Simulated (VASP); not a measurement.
# InSbH6 (Amm2) in VASP: relaxation of cell and atoms with PBEsol

Aim: the relaxation of cell and atoms of InSbH6 with PBEsol.

Everything below comes from runs of VASP 6.6.1. Logs are shortened: lines on timing, memory, paths and dates and some standing lists are left out, and cuts for length are marked.

## 1. The cell of the first run

The structure is orthorhombic, space group Amm2 (No. 38). Conventional cell: a = 4.256 Å, b = 5.710 Å, c = 9.270 Å, α = 90.00°, β = 90.00°, γ = 90.00°. In (site symmetry mm2) has 12 H at 2.70 to 2.86 Å and 2 Sb at 3.52 Å within 3.6 Å. Within 3.6 Å of Sb (site symmetry mm2) lie 12 H at 2.69 to 2.86 Å and 2 In at 3.52 Å. H (site symmetry m) has 8 H at 2.57 to 3.14 Å and 2 In at 2.70 Å and 2 Sb at 2.71 to 2.74 Å within 3.4 Å. H (site symmetry mm2) has 8 H at 2.58 to 2.77 Å and 2 In at 2.74 Å and 2 Sb at 2.86 Å within 3.4 Å. Within 3.4 Å of H (site symmetry m) lie 8 H at 2.58 to 3.10 Å and 2 Sb at 2.69 Å and 2 In at 2.72 to 2.73 Å. H (site symmetry mm2) has 8 H at 2.59 to 2.74 Å and 2 Sb at 2.70 Å and 2 In at 2.86 Å within 3.4 Å.

## 2. Relaxation of cell and atoms, PBEsol

Contents of INCAR:

```
PREC     = Accurate       # precision mode
ENCUT    = 500            # plane-wave cutoff, eV
EDIFF    = 1E-7           # SCF threshold, eV
ISMEAR   = -1             # smearing method
SIGMA    = 0.03           # smearing width, eV
LREAL    = F              # projectors in reciprocal space
LASPH    = T              # aspherical terms in the spheres
NELM     = 120            # most SCF steps
ALGO     = Normal         # electronic algorithm
ISIF     = 3              # what is computed and relaxed
LWAVE    = F              # write WAVECAR
LCHARG   = F              # write CHGCAR
GGA      = PS             # functional
IBRION   = 2              # ionic algorithm
NSW      = 100            # ionic steps
EDIFFG   = -0.01          # ionic threshold
GGA_COMPAT= F            
NELMIN   = 4
```

Contents of KPOINTS:

```
Automatic mesh
0
Gamma
  6 4 4
```

Contents of POSCAR:

```
InSbH6
1.0
    4.2564001200      0.0000000000      0.0000000000
    0.0000000000      2.8551970900      4.6349619200
    0.0000000000     -2.8551970900      4.6349619200
In Sb H
1 1 6
Direct
    0.5000000000      0.5994390000      0.5994390000
    0.0000000000      0.9019570000      0.9019570000
    0.0000000000      0.9347750000      0.3849840000
    0.0000000000      0.3849840000      0.9347750000
    0.0000000000      0.4138560000      0.4138560000
    0.5000000000      0.5702260000      0.1132460000
    0.5000000000      0.1132460000      0.5702260000
    0.5000000000      0.0815180000      0.0815180000
```

Potentials or basis: VASP PAW PBE potentials, release 64 (In_d, Sb_d_GW, H).

Launch:

```
> cat potpaw_PBE.64/In_d/POTCAR potpaw_PBE.64/Sb_d_GW/POTCAR potpaw_PBE.64/H/POTCAR > POTCAR
> mpirun -np 1 vasp_std > vasp.out
```

OUTCAR:

```text
PREC = Accurate
   ENCUT = 500
   EDIFF = 1E-7
   ISMEAR = -1
   LREAL = F
   LASPH = T
   NELM = 120
   ISIF = 3
   GGA = PS
   IBRION = 2
   NSW = 100
   EDIFFG = -0.01
   NELMIN = 4

 ion  position               nearest neighbor table
   1  0.500  0.599  0.599-   2 3.52   2 3.52
   2  0.000  0.902  0.902-   1 3.52   1 3.52
   3  0.000  0.935  0.385-
   4  0.000  0.385  0.935-
   5  0.000  0.414  0.414-
   6  0.500  0.570  0.113-
   7  0.500  0.113  0.570-
   8  0.500  0.082  0.082-

  LATTYP: Found a base centered orthorhombic cell.
 ALAT       =     5.7103941800
 B/A-ratio  =     1.6233421981
 C/A-ratio  =     0.7453776370

  Lattice vectors:

 A1 = (   0.0000000000,   2.8551970900,  -4.6349619200)
 A2 = (   0.0000000000,   2.8551970900,   4.6349619200)
 A3 = (   4.2564001200,   0.0000000000,   0.0000000000)

Analysis of symmetry for initial positions (statically):
=====================================================================
 Subroutine PRICEL returns:
 Original cell was already a primitive cell.

 Routine SETGRP: Setting up the symmetry group for a
 base centered orthorhombic supercell.

 Subroutine GETGRP returns: Found  4 space group operations
 (whereof  4 operations were pure point group operations)
 out of a pool of  8 trial point group operations.

The static configuration has the point symmetry C_2v.

Analysis of symmetry for dynamics (positions and initial velocities):
=====================================================================
 Subroutine PRICEL returns:
 Original cell was already a primitive cell.

 Routine SETGRP: Setting up the symmetry group for a
 base centered orthorhombic supercell.

 Subroutine GETGRP returns: Found  4 space group operations
 (whereof  4 operations were pure point group operations)
 out of a pool of  8 trial point group operations.

The dynamic configuration has the point symmetry C_2v.

 Subroutine INISYM returns: Found  4 space group operations
 (whereof  4 operations are pure point group operations),
 and found     1 'primitive' translations

----------------------------------------------------------------------------------------

                                     Primitive cell

  volume of cell :     112.6561

  direct lattice vectors                    reciprocal lattice vectors
     4.256400120  0.000000000  0.000000000     0.234940319  0.000000000  0.000000000
     0.000000000  2.855197090  4.634961920     0.000000000  0.175119259  0.107875751
     0.000000000 -2.855197090  4.634961920     0.000000000 -0.175119259  0.107875751

  length of vectors
     4.256400120  5.443805877  5.443805877     0.234940319  0.205679199  0.205679199

  position of ions in fractional coordinates (direct lattice)
     0.500000000  0.599439000  0.599439000
     0.000000000  0.901957000  0.901957000
     0.000000000  0.934775000  0.384984000
     0.000000000  0.384984000  0.934775000
     0.000000000  0.413856000  0.413856000
     0.500000000  0.570226000  0.113246000
     0.500000000  0.113246000  0.570226000
     0.500000000  0.081518000  0.081518000

  ion indices of the primitive-cell ions
   primitive index   ion index
                 1           1
                 2           2
                 3           3
                 4           4
                 5           5
                 6           6
                 7           7
                 8           8

----------------------------------------------------------------------------------------

 KPOINTS: Automatic mesh

Automatic generation of k-mesh.
 Grid dimensions read from file:
 generate k-points for:    6    4    4

 Generating k-lattice:

  Cartesian coordinates                     Fractional coordinates (reciprocal lattice)
     0.039156720  0.000000000  0.000000000     0.166666667  0.000000000  0.000000000
     0.000000000  0.043779815  0.026968938     0.000000000  0.250000000  0.000000000
     0.000000000 -0.043779815  0.026968938     0.000000000  0.000000000  0.250000000

  Length of vectors
     0.039156720  0.051419800  0.051419800

  Shift w.r.t. Gamma in fractional coordinates (k-lattice)
     0.000000000  0.000000000  0.000000000

 Subroutine IBZKPT returns following result:
 ===========================================

 Found     28 irreducible k-points:

 Following reciprocal coordinates:
            Coordinates               Weight
  0.000000  0.000000  0.000000      1.000000
  0.166667  0.000000  0.000000      2.000000
  0.333333  0.000000  0.000000      2.000000
  0.500000  0.000000  0.000000      1.000000
  0.000000  0.250000  0.000000      4.000000
  0.166667  0.250000  0.000000      8.000000
[... 16 lines left out ...]
  0.333333 -0.250000  0.250000      4.000000
  0.500000 -0.250000  0.250000      2.000000
 [... further k-points ...]
   k-points           NKPTS =     28   k-points in BZ     NKDIM =     28   number of bands    NBANDS=     22
   number of dos      NEDOS =    301   number of ions     NIONS =      8
   total plane-waves  NPLWV =  51200
   dimension x,y,z NGX =    32 NGY =   40 NGZ =   40
   dimension x,y,z NGXF=    64 NGYF=   80 NGZF=   80
   ions per type =               1   1   6
   NGX,Y,Z   is equivalent  to a cutoff of  12.50, 12.22, 12.22 a.u.
   NGXF,Y,Z  is equivalent  to a cutoff of  25.00, 24.43, 24.43 a.u.
 SYSTEM =  unknown system
   PREC   = accura    normal or accurate (medium, high low for compatibility)
   ISTART =      0    job   : 0-new  1-cont  2-samecut
   ICHARG =      2    charge: 1-file 2-atom 10-const
   ISPIN  =      1    spin polarized calculation?
   LNONCOLLINEAR =      F non collinear calculations
   LSORBIT =      F    spin-orbit coupling
   LASPH  =      T    aspherical Exc in radial PAW
   ENCUT  =  500.0 eV  36.75 Ry    6.06 a.u.   7.76  9.93  9.93*2*pi/ulx,y,z
   NELM   =    120;   NELMIN=  4; NELMDL= -5     # of ELM steps
   EDIFF  = 0.1E-06   stopping-criterion for ELM
   LREAL  =      F    real-space projection
   EDIFFG = -.1E-01   stopping-criterion for IOM
   NSW    =    100    number of steps for IOM
   IBRION =      2    ionic relax: 0-MD 1-quasi-New 2-CG
   NFREE  =      1    steps in history (QN), initial steepest desc. (CG)
   ISIF   =      3    stress and relaxation
   ISYM   =      2    0-nonsym 1-usesym 2-fastsym
   POTIM  = 0.5000    time-step for ionic-motion
   TEBEG  =    0.0;   TEEND  =   0.0 temperature during run
   PSTRESS=    0.0 pullay stress
   NELECT =      34.0000    total number of electrons
   NUPDOWN=      -1.0000    fix difference up-down
   EMIN   =  10.00;   EMAX   =-10.00  energy-range for DOS
   EFERMI =   0.00;   METHOD = LEGACY
   ISMEAR =    -1;   SIGMA  =   0.03  broadening in eV -4-tet -1-fermi 0-gaus
   EFERMI_NEDOS =   21; number of points for ismear=-14 and -15
   IALGO  =     38    algorithm
   IMIX   =      4    mixing-type and parameters
     AMIX     =   0.40;   BMIX     =  1.00
     AMIX_MAG =   1.60;   BMIX_MAG =  1.00
  volume/ion in A,a.u.               =      14.08        95.03
  Fermi-wavevector in a.u.,A,eV,Ry     =   1.098119  2.075145 16.406806  1.205866
  Thomas-Fermi vector in A             =   2.234491
   LORBIT       =      0    0 simple, 1 ext, 2 COOP (PROOUT), +10 PAW based schemes
   GGA     = PS    functional components
   LHFCALC =     F    Hartree Fock is set to
   AEXX    =    0.0000 exact exchange contribution
   IVDW    =     0    specifies the selected vdW correction
   LEPSILON=     F    determine dielectric tensor
   LRPA    =     F    only Hartree local field effects (RPA)
 conjugate gradient relaxation of ions
 non-spin polarized calculation
  energy-cutoff  :      500.00
  volume of cell :      112.66
 maximum number of plane-waves:      2888
 NGX is ok and might be reduce to    32

--------------------------------------- Ionic step        1  -------------------------------------------

 number of electron      33.9999995 magnetization

 Free energy of the ion-electron system (eV)
  ---------------------------------------------------
  ext. energy  EPLUGINS =         0.00000000
  ---------------------------------------------------
  free energy    TOTEN  =       -18.05099427 eV

  energy without entropy =      -18.03808271  energy(sigma->0) =      -18.04453849

------------------------ aborting loop because EDIFF is reached ----------------------------------------

  FORCE on cell =-STRESS in cart. coord.  units (eV):
  Direction    XX          YY          ZZ          XY          YZ          ZX
  --------------------------------------------------------------------------------------
  -------------------------------------------------------------------------------------
  Total      -11.2659847     -8.7857811     -8.9688751      0.0000000      0.0000000      0.0000000
  in kB     -160.2230652   -124.9499989   -127.5539323      0.0000000      0.0000000      0.0000000
  external PRESSURE =    -137.5756655 kB  Pullay stress =       0.0000000 kB
[... 107 lines left out ...]
  FREE ENERGIE OF THE ION-ELECTRON SYSTEM (eV)
  ---------------------------------------------------
  free  energy   TOTEN  =       -18.4277681033 eV

  energy  without entropy=      -18.4248046338  energy(sigma->0) =      -18.42628637

 E-fermi :   4.6075     XC(G=0): -10.2475

 val. band max:        4.5390770454   @ k =   0.3333  -0.2500   0.2500
 cond. band min:       4.6194355490   @ k =   0.1667  -0.2500   0.2500
 fundamental gap:      0.0803585036
 Fermi energy:         4.6074876547

 k-point     1 :       0.0000    0.0000    0.0000
  band No.  band energies     occupation
      1     -24.9003      2.00000
      2     -24.8486      2.00000
      3     -24.8429      2.00000
      4     -24.8051      2.00000
      5     -24.7793      2.00000
      6      -9.9291      2.00000
[... 574 lines left out ...]
      6      -9.9238      2.00000
[... 14 lines left out ...]
     21       8.1420      0.00000
     22       9.6904      0.00000

 [... further k-points ...]

[... ionic steps 4 to 53 ...]

--------------------------------------- Ionic step       54  -------------------------------------------

 number of electron      34.0000009 magnetization

------------------------ aborting loop because EDIFF is reached ----------------------------------------

  FORCE on cell =-STRESS in cart. coord.  units (eV):
  Direction    XX          YY          ZZ          XY          YZ          ZX
  --------------------------------------------------------------------------------------
  -------------------------------------------------------------------------------------
  Total        0.0237624      0.0405498     -0.0333442      0.0000000      0.0000000      0.0000000
  in kB        0.4426051      0.7552941     -0.6210800      0.0000000      0.0000000      0.0000000
  external PRESSURE =       0.1922731 kB  Pullay stress =       0.0000000 kB
[... 69 lines left out ...]
  energy  without entropy=      -23.0973189296  energy(sigma->0) =      -23.09901066

--------------------------------------- Ionic step       56  -------------------------------------------

 number of electron      34.0000008 magnetization

 Free energy of the ion-electron system (eV)
  ---------------------------------------------------
  ext. energy  EPLUGINS =         0.00000000
  ---------------------------------------------------
  free energy    TOTEN  =       -23.10079512 eV

  energy without entropy =      -23.09733805  energy(sigma->0) =      -23.09906659

 E-fermi :   3.6527     XC(G=0):  -9.5599

 val. band max:        3.6304062286   @ k =   0.5000   0.2500   0.0000
 cond. band min:       3.6762455148   @ k =   0.3333  -0.2500   0.2500
 fundamental gap:      0.0458392862
 Fermi energy:         3.6526683639

 k-point     1 :       0.0000    0.0000    0.0000
  band No.  band energies     occupation
      1     -25.9038      2.00000
      2     -25.8180      2.00000
      3     -25.8150      2.00000
      4     -25.8132      2.00000
      5     -25.8055      2.00000
      6     -11.1187      2.00000
[... 574 lines left out ...]
      6     -11.0249      2.00000
[... 14 lines left out ...]
     21       6.3639      0.00000
     22       7.5804      0.00000

 [... further k-points ...]
[... 5 lines left out ...]
  --------------------------------------------------------------------------------------
  -------------------------------------------------------------------------------------
  Total        0.0303934     -0.0397309     -0.0019545      0.0000000      0.0000000      0.0000000
  in kB        0.5658099     -0.7396388     -0.0363855      0.0000000      0.0000000      0.0000000
  external PRESSURE =      -0.0700714 kB  Pullay stress =       0.0000000 kB
[... 23 lines left out ...]
  FREE ENERGIE OF THE ION-ELECTRON SYSTEM (eV)
  ---------------------------------------------------
  free  energy   TOTEN  =       -23.1007951201 eV

  energy  without entropy=      -23.0973380517  energy(sigma->0) =      -23.09906659

 reached required accuracy - stopping structural energy minimisation
```

Wall time 49 min (1 thread of Intel Xeon Platinum 8259CL at 2.50GHz (Skylake/Cascade Lake), shared host); peak memory 0.29 GiB.

Results:

```yaml
Free_energy: -23.1008 eV
Relaxed_volume: 10.76 Å³/atom
Relaxed_cell: a = 3.272 Å, b = 5.254 Å, c = 5.254 Å, α = 72.38°, β = 90.00°, γ = 90.00°
Space_group_after_relaxing_to_0.1_Å: Amm2 (No. 38)
Energy_gained_by_relaxing: 631.2 meV/atom
Ionic_steps: 56
Pressure_after_relaxing: 0.0 GPa
Largest_force_after_relaxing: 0.008 eV/Å
Band_gap_on_the_k_mesh: zero (bands 17 and 18 overlap by 2.64 eV)
```

Forces on the atoms (eV/Å):
```
In   0.000  0.000  0.007
Sb   0.000  0.000 -0.005
H    0.000 -0.008 -0.001
H    0.000  0.008 -0.001
H    0.000  0.000  0.007
H    0.000 -0.006 -0.004
H    0.000  0.006 -0.004
H    0.000  0.000  0.001
```

Stress tensor (GPa, compression positive):
```
 0.06  0.00  0.00
 0.00 -0.07  0.00
 0.00  0.00  0.00
```

Step by step:
```tsv
step	energy change (eV)	largest force (eV/Å)	pressure (GPa)	volume (Å³)
1	0.0000	0.6823	-13.76	112.66
3	-0.3768	1.0677	57.52	50.67
5	-2.9783	1.0868	3.95	68.15
7	-3.1722	0.6165	1.98	69.90
9	-3.2080	0.8950	8.18	68.42
11	-3.4321	0.4905	3.89	70.81
13	-3.8944	0.5664	0.13	80.54
15	-4.1319	0.3943	-0.81	85.55
17	-4.1924	0.3721	1.57	84.53
19	-4.2493	0.4476	0.94	86.57
21	-4.3338	0.4495	-0.72	90.22
23	-4.4643	0.3468	-1.34	92.79
25	-4.5356	0.4994	1.27	89.71
27	-4.6571	0.6224	2.85	85.57
29	-4.7980	0.5157	-1.51	87.30
31	-4.9316	0.3047	1.09	82.50
33	-5.0039	0.2547	-0.78	84.26
35	-5.0290	0.1702	0.72	83.70
37	-5.0435	0.0794	-0.31	85.57
39	-5.0483	0.0357	0.02	85.44
41	-5.0488	0.0178	0.02	85.48
43	-5.0489	0.0097	-0.06	85.65
45	-5.0490	0.0121	0.03	85.58
47	-5.0491	0.0140	0.03	85.62
49	-5.0492	0.0182	-0.02	85.81
51	-5.0493	0.0595	-0.14	86.16
53	-5.0496	0.0281	-0.06	86.00
55	-5.0497	0.0161	0.01	86.03
56	-5.0498	0.0083	-0.01	86.06
```

Final structure:
```cif
data_structure
_symmetry_space_group_name_H-M 'P 1'
_symmetry_Int_Tables_number 1
_cell_length_a 3.2716
_cell_length_b 5.2537
_cell_length_c 5.2537
_cell_angle_alpha 72.383
_cell_angle_beta 90.000
_cell_angle_gamma 90.000
_cell_volume 86.06
loop_
_atom_site_label
_atom_site_type_symbol
_atom_site_fract_x
_atom_site_fract_y
_atom_site_fract_z
_atom_site_occupancy
In1 In 0.50000 0.47645 0.47645 1
Sb1 Sb 0.00000 0.00721 0.00721 1
H1 H 0.00000 0.82845 0.39571 1
H2 H 0.00000 0.39571 0.82845 1
H3 H 0.00000 0.35299 0.35299 1
H4 H 0.50000 0.71282 0.09261 1
H5 H 0.50000 0.09261 0.71282 1
H6 H 0.50000 0.13375 0.13375 1
```

Caveat: the volume moved by over 15 % at a fixed basis, so the end points are rough; the PAW data sets were made with another functional, which shifts forces and pressure a little; spin-orbit coupling is left out, which moves the levels of the heavy elements.

The gap in the log of VASP goes by the Fermi energy; the results here count the filled bands.